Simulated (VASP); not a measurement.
# Ga (C2/c) in VASP: further runs

Aim: see how the results for Ga move with the level of theory and the settings. Levels: PBEsol, revPBE. Tasks: single point, relaxation of cell and atoms.

All numbers are computed with VASP 6.6.1; they aren't measurements. Logs are shortened: lines on timing, memory, paths and dates and some standing lists are left out, and cuts for length are marked.

## 1. The cell of the first run

The structure is monoclinic, space group C2/c (No. 15). The conventional cell has a = 2.766 Å, b = 8.053 Å, c = 3.332 Å, α = 90.00°, β = 92.02°, γ = 90.00°. Within 3.5 Å of Ga (site symmetry 2) lie 10 Ga at 2.69 to 3.33 Å.

## 2. Single point, PBEsol, non-collinear spin, zero start, spin-orbit coupling

INCAR

```
SYSTEM = Ga
PREC = Accurate
ENCUT = 520
EDIFF = 1E-6
ISMEAR = -1
SIGMA = 0.05
LREAL = .FALSE.
LASPH = .TRUE.
NELM = 150
ALGO = Normal
ISIF = 2
LWAVE = .FALSE.
LCHARG = .FALSE.
LNONCOLLINEAR = .TRUE.
MAGMOM = 0 0 0 0 0 0
LORBIT = 11
LSORBIT = .TRUE.
GGA_COMPAT = .FALSE.
LORBMOM = .TRUE.
GGA = PS
NBANDS = 38
```

KPOINTS

```
Automatic mesh
0
G
  8 8 6
  0 0 0
```

POSCAR

```
Ga
1.0
    1.3830000000     -4.0265000000      0.0000000000
    1.3830000000      4.0265000000      0.0000000000
   -0.1174474948      0.0000000000      3.3299294416
Ga
2
Direct
    0.1310000000      0.8690000000      0.7500000000
    0.8690000000      0.1310000000      0.2500000000
```

Potentials or basis: VASP PAW PBE potentials, release 64 (Ga_d).

Command:

```console
> cat potpaw_PBE.64/Ga_d/POTCAR > POTCAR
> mpirun -np 1 vasp_ncl > vasp.out
```

OUTCAR:

```text
SYSTEM = Ga
   PREC = Accurate
   ENCUT = 520
   EDIFF = 1E-6
   ISMEAR = -1
   LREAL = .FALSE.
   LASPH = .TRUE.
   NELM = 150
   ISIF = 2
   LNONCOLLINEAR = .TRUE.
   LORBIT = 11
   LSORBIT = .TRUE.
   GGA = PS

 ion  position               nearest neighbor table
   1  0.131  0.869  0.750-   2 2.69   2 2.69   2 2.86   2 2.86   2 2.92   2 2.92
   2  0.869  0.131  0.250-   1 2.69   1 2.69   1 2.86   1 2.86   1 2.92   1 2.92

  LATTYP: Found a base centered monoclinic cell.
 ALAT       =     2.7660000000
 B/A-ratio  =     2.9114244396
 C/A-ratio  =     1.2046276211
 COS(beta)  =    -0.0352483478

  Lattice vectors:

 A1 = (   1.3830000000,  -4.0265000000,   0.0000000000)
 A2 = (   1.3830000000,   4.0265000000,   0.0000000000)
 A3 = (  -0.1174474948,   0.0000000000,   3.3299294416)

Analysis of symmetry for initial positions (statically):
=====================================================================
 Subroutine PRICEL returns:
 Original cell was already a primitive cell.

 Routine SETGRP: Setting up the symmetry group for a
 base centered monoclinic supercell.

 Subroutine GETGRP returns: Found  4 space group operations
 (whereof  2 operations were pure point group operations)
 out of a pool of  4 trial point group operations.

The static configuration has the point symmetry S_2 .
 The point group associated with its full space group is C_2h.

Analysis of symmetry for dynamics (positions and initial velocities):
=====================================================================
 Subroutine PRICEL returns:
 Original cell was already a primitive cell.

 Routine SETGRP: Setting up the symmetry group for a
 base centered monoclinic supercell.

 Subroutine GETGRP returns: Found  4 space group operations
 (whereof  2 operations were pure point group operations)
 out of a pool of  4 trial point group operations.

The dynamic configuration has the point symmetry S_2 .
 The point group associated with its full space group is C_2h.

Analysis of structural, dynamic, and magnetic symmetry:
=====================================================================
 Subroutine PRICEL returns:
 Original cell was already a primitive cell.

 Routine SETGRP: Setting up the symmetry group for a
 base centered monoclinic supercell.

 Subroutine GETGRP returns: Found  4 space group operations
 (whereof  2 operations were pure point group operations)
 out of a pool of  4 trial point group operations.

The overall configuration has the point symmetry S_2 .
 The point group associated with its full space group is C_2h.

 Subroutine INISYM returns: Found  4 space group operations
 (whereof  2 operations are pure point group operations),
 and found     1 'primitive' translations

----------------------------------------------------------------------------------------

                                     Primitive cell

  volume of cell :      37.0864

  direct lattice vectors                    reciprocal lattice vectors
     1.383000000 -4.026500000  0.000000000     0.361532899 -0.124177325  0.012751361
     1.383000000  4.026500000  0.000000000     0.361532899  0.124177325  0.012751361
    -0.117447495  0.000000000  3.329929442     0.000000000  0.000000000  0.300306663

  length of vectors
     4.257392541  4.257392541  3.332000000     0.382476983  0.382476983  0.300306663

  position of ions in fractional coordinates (direct lattice)
     0.131000000  0.869000000  0.750000000
     0.869000000  0.131000000  0.250000000

  ion indices of the primitive-cell ions
   primitive index   ion index
                 1           1
                 2           2

----------------------------------------------------------------------------------------

 KPOINTS: Automatic mesh
[... 98 lines left out ...]
   LRPA    =     F    only Hartree local field effects (RPA)
  energy-cutoff  :      520.00
  volume of cell :       37.09
 maximum number of plane-waves:      2020
   NGX = 15   NGY = 15   NGZ = 13

 number of electron      26.0000000 magnetization       0.0000000      0.0000000      0.0000000

 number of electron      26.0000006 magnetization       0.0000000     -0.0000090     -0.0000000

 number of electron      26.0000006 magnetization      -0.0000000     -0.0000014     -0.0000000

 number of electron      26.0000006 magnetization      -0.0000000      0.0000002      0.0000000

 Free energy of the ion-electron system (eV)
  ---------------------------------------------------
  ext. energy  EPLUGINS =         0.00000000
  ---------------------------------------------------
  free energy    TOTEN  =        -6.69267146 eV

  energy without entropy =       -6.68600429  energy(sigma->0) =       -6.68933787

 E-fermi :   5.4540     XC(G=0): -11.1961

 val. band max:        5.3969820151   @ k =  -0.3750   0.2500   0.1667
 cond. band min:       5.4632445490   @ k =  -0.2500   0.3750   0.3333
 fundamental gap:      0.0662625340
 Fermi energy:         5.4540069056

 k-point     1 :       0.0000    0.0000    0.0000
  band No.  band energies     occupation
      1      -9.7164      1.00000
      2      -9.7164      1.00000
      3      -9.7020      1.00000
      4      -9.7020      1.00000
      5      -9.6925      1.00000
      6      -9.6925      1.00000
[... 973 lines left out ...]
     37      16.4228      0.00000
     38      16.4228      0.00000

 [... further k-points ...]
[... 5 lines left out ...]
  --------------------------------------------------------------------------------------
  -------------------------------------------------------------------------------------
  Total       -0.7997567     -0.1633815     -0.1179829      0.0000000      0.0000000     -0.1036035
  in kB      -34.5504379     -7.0582732     -5.0970030      0.0000000      0.0000000     -4.4757932
  external PRESSURE =     -15.5685714 kB  Pullay stress =       0.0000000 kB

 VOLUME and BASIS-vectors are now :
 -----------------------------------------------------------------------------
  energy-cutoff  :      520.00
  volume of cell :       37.09
      direct lattice vectors                 reciprocal lattice vectors
     1.383000000 -4.026500000  0.000000000     0.361532899 -0.124177325  0.012751361
     1.383000000  4.026500000  0.000000000     0.361532899  0.124177325  0.012751361
    -0.117447495  0.000000000  3.329929442     0.000000000  0.000000000  0.300306663

 POSITION                                       TOTAL-FORCE (eV/Angst)
 -----------------------------------------------------------------------------------
      1.29491      2.97156      2.49745        -0.000000     -0.206526      0.000000
      1.35364     -2.97156      0.83248         0.000000      0.206526      0.000000
 -----------------------------------------------------------------------------------
    total drift:                                0.000000      0.000000      0.000000

  FREE ENERGIE OF THE ION-ELECTRON SYSTEM (eV)
  ---------------------------------------------------
  free  energy   TOTEN  =        -6.6926714557 eV

  energy  without entropy=       -6.6860042900  energy(sigma->0) =       -6.68933787

 orbital moment (x)

 # of ion     p       d       tot
 ----------------------------------------
  1         0.000   0.000   0.000
  2        -0.000   0.000  -0.000
 ----------------------------------------
           -0.000   0.000  -0.000

 orbital moment (y)

 # of ion     p       d       tot
 ----------------------------------------
  1         0.000  -0.000   0.000
  2         0.000  -0.000   0.000
 ----------------------------------------
            0.000  -0.000   0.000

 orbital moment (z)

 # of ion     p       d       tot
 ----------------------------------------
  1        -0.000   0.000  -0.000
  2         0.000   0.000   0.000
 ----------------------------------------
           -0.000   0.000  -0.000

 Spin-Orbit-Coupling matrix elements

 Ion:    1  E_soc:     -0.0110175
 l=   1
     0.0000000    -0.0010030    -0.0010270
    -0.0010030     0.0000000    -0.0009653
    -0.0010270    -0.0009653     0.0000000
 l=   2
     0.0000000    -0.0001675     0.0000000    -0.0001692    -0.0006749
    -0.0001675     0.0000000    -0.0005005    -0.0001663    -0.0001666
     0.0000000    -0.0005005     0.0000000    -0.0005022     0.0000000
    -0.0001692    -0.0001663    -0.0005022     0.0000000    -0.0001663
    -0.0006749    -0.0001666     0.0000000    -0.0001663     0.0000000
 l=   3
     0.0000000     0.0000000     0.0000000     0.0000000     0.0000000     0.0000000     0.0000000
     0.0000000     0.0000000     0.0000000     0.0000000     0.0000000     0.0000000     0.0000000
     0.0000000     0.0000000     0.0000000     0.0000000     0.0000000     0.0000000     0.0000000
     0.0000000     0.0000000     0.0000000     0.0000000     0.0000000     0.0000000     0.0000000
     0.0000000     0.0000000     0.0000000     0.0000000     0.0000000     0.0000000     0.0000000
     0.0000000     0.0000000     0.0000000     0.0000000     0.0000000     0.0000000     0.0000000
     0.0000000     0.0000000     0.0000000     0.0000000     0.0000000     0.0000000     0.0000000

 Ion:    2  E_soc:     -0.0110175
 l=   1
     0.0000000    -0.0010030    -0.0010270
    -0.0010030     0.0000000    -0.0009653
    -0.0010270    -0.0009653     0.0000000
 l=   2
     0.0000000    -0.0001675     0.0000000    -0.0001692    -0.0006749
    -0.0001675     0.0000000    -0.0005005    -0.0001663    -0.0001666
     0.0000000    -0.0005005     0.0000000    -0.0005022     0.0000000
    -0.0001692    -0.0001663    -0.0005022     0.0000000    -0.0001663
    -0.0006749    -0.0001666     0.0000000    -0.0001663     0.0000000
 l=   3
     0.0000000     0.0000000     0.0000000     0.0000000     0.0000000     0.0000000     0.0000000
     0.0000000     0.0000000     0.0000000     0.0000000     0.0000000     0.0000000     0.0000000
     0.0000000     0.0000000     0.0000000     0.0000000     0.0000000     0.0000000     0.0000000
     0.0000000     0.0000000     0.0000000     0.0000000     0.0000000     0.0000000     0.0000000
     0.0000000     0.0000000     0.0000000     0.0000000     0.0000000     0.0000000     0.0000000
     0.0000000     0.0000000     0.0000000     0.0000000     0.0000000     0.0000000     0.0000000
     0.0000000     0.0000000     0.0000000     0.0000000     0.0000000     0.0000000     0.0000000

 total charge

# of ion       s       p       d       tot
------------------------------------------
    1        0.998   0.617   9.958  11.573
    2        0.998   0.617   9.958  11.573
--------------------------------------------------
tot          1.996   1.234  19.916  23.146

 magnetization (x)

# of ion       s       p       d       tot
------------------------------------------
    1        0.000   0.000   0.000   0.000
    2        0.000   0.000   0.000   0.000
--------------------------------------------------
tot          0.000   0.000   0.000   0.000

 magnetization (y)

# of ion       s       p       d       tot
------------------------------------------
    1       -0.000  -0.000   0.000  -0.000
    2       -0.000  -0.000   0.000  -0.000
--------------------------------------------------
tot         -0.000  -0.000   0.000  -0.000

 magnetization (z)

# of ion       s       p       d       tot
------------------------------------------
    1        0.000   0.000   0.000   0.000
    2        0.000   0.000   0.000   0.000
--------------------------------------------------
tot          0.000   0.000   0.000   0.000
```

It took 5.3 min on 1 thread of Intel Xeon 8259CL, shared host; peak memory 0.42 GiB.

Results:

* Free energy: -6.6927 eV
* Pressure: -1.6 GPa
* Largest force: 0.207 eV/Å
* Net moment: 0.00 μB per cell
* Valence electrons inside the program's atomic spheres: Ga 11.57

Forces in eV/Å, atoms in the order of the input:
```
Ga   0.000 -0.207  0.000
Ga   0.000  0.207  0.000
```

Stress tensor (GPa, compression positive):
```
-3.46  0.00 -0.45
 0.00 -0.71  0.00
-0.45  0.00 -0.51
```

Moments on the atoms (μB; x, y, z):
```
Ga  0.00 0.00 0.00
Ga  0.00 0.00 0.00
```

Caveat: the PAW data sets were made with another functional, which shifts forces and pressure a little.

## 3. Relaxation of cell and atoms, revPBE

INCAR

```
ALGO = Fast
EDIFF = 1E-6
EDIFFG = -0.01
ENCUT = 600
GGA = RE
IBRION = 2
ISIF = 3
ISMEAR = -1
LASPH = True
LCHARG = False
LREAL = False
LWAVE = False
NELM = 100
NSW = 60
PREC = Accurate
SIGMA = 0.05
```

KPOINTS

```
k-points
0
Gamma
  10 10 8
```

POSCAR is that of step 2.

Potentials or basis: VASP PAW PBE potentials, release 64 (Ga_d).

Command:

```console
> cat potpaw_PBE.64/Ga_d/POTCAR > POTCAR
> mpirun -np 1 vasp_std > vasp.out
```

It took 71 min on 1 thread of Intel Xeon 8259CL, shared host; peak memory 0.32 GiB.

It converged, with:

| Item | Value |
| --- | --- |
| Free energy | -5.2089 eV |
| Relaxed volume | 19.73 Å³/atom |
| Relaxed cell | a = 4.396 Å, b = 4.396 Å, c = 3.251 Å, α = 90.01°, β = 90.01°, γ = 141.11° |
| Space group after relaxing (to 0.1 Å) | Cmcm (No. 63) |
| Energy gained by relaxing | 21.1 meV/atom |
| Ionic steps | 22 |
| Pressure after relaxing | 0.0 GPa |
| Largest force after relaxing | 0.003 eV/Å |
| Band gap on the k mesh | zero (bands 13 and 14 overlap by 8.60 eV) |

Forces on the atoms (eV/Å):
```
Ga   0.000 -0.003  0.000
Ga   0.000  0.003  0.000
```

Step by step:
```csv
step,energy change (eV),largest force (eV/Å),pressure (GPa),volume (Å³)
1,0.0000,0.2107,3.21,37.09
2,-0.0268,0.1111,0.67,39.12
3,-0.0276,0.0830,-0.51,39.94
4,-0.0278,0.0969,-0.50,39.79
5,-0.0277,0.1071,-0.04,39.46
6,-0.0279,0.0894,-0.31,39.67
7,-0.0308,0.0655,-0.25,39.57
8,-0.0376,0.0165,0.01,39.29
9,-0.0288,0.2134,1.15,38.66
10,-0.0400,0.0529,0.22,39.14
11,-0.0399,0.1078,0.55,39.01
12,-0.0402,0.0756,0.38,39.07
13,-0.0410,0.0497,0.11,39.42
14,-0.0414,0.0631,0.24,39.29
15,-0.0420,0.0190,-0.18,39.56
16,-0.0420,0.0287,-0.07,39.55
17,-0.0421,0.0033,-0.10,39.46
18,-0.0422,0.0086,-0.01,39.39
19,-0.0422,0.0037,0.05,39.40
20,-0.0422,0.0105,0.06,39.45
21,-0.0422,0.0103,0.00,39.46
22,-0.0422,0.0032,0.00,39.45
```

Final structure:
```yaml
crystal:
  lattice:
    - [1.46342, -4.14570, 0.02676]
    - [1.46342, 4.14570, 0.02676]
    - [-0.06057, 0.00000, 3.25040]
  atoms:
    - { symbol: Ga, position: [0.13534, 0.86466, 0.75000] }
    - { symbol: Ga, position: [0.86466, 0.13534, 0.25000] }
```

Levels at points of the mesh, in eV from the Fermi level:
```
           k point  band 10  band 11  band 12  band 13  band 14  band 15  band 16  band 17
(0.00, 0.00, 0.00)   -14.62   -10.76    -2.02    -1.67     2.71     6.27     7.76     8.91
(0.50, 0.00, 0.00)   -14.67    -6.33    -5.12    -1.55    -0.29     6.32     6.49     8.47
(0.50, 0.50, 0.00)   -14.67    -8.93    -8.07     4.71     5.69     5.95     6.59     6.69
(0.00, 0.00, 0.50)   -14.69    -7.15    -7.15     1.77     1.77     2.47     2.47    10.18
(0.50, 0.00, 0.50)   -14.66    -2.87    -2.87    -1.52    -1.52     1.95     1.96     4.18
(0.50, 0.50, 0.50)   -14.74    -5.55    -5.55    -3.89    -3.89     9.50     9.50    11.05
```

Caveat: the PAW data sets were made with another functional, which shifts forces and pressure a little.

The gap in the log of VASP goes by the Fermi energy; the results here count the filled bands.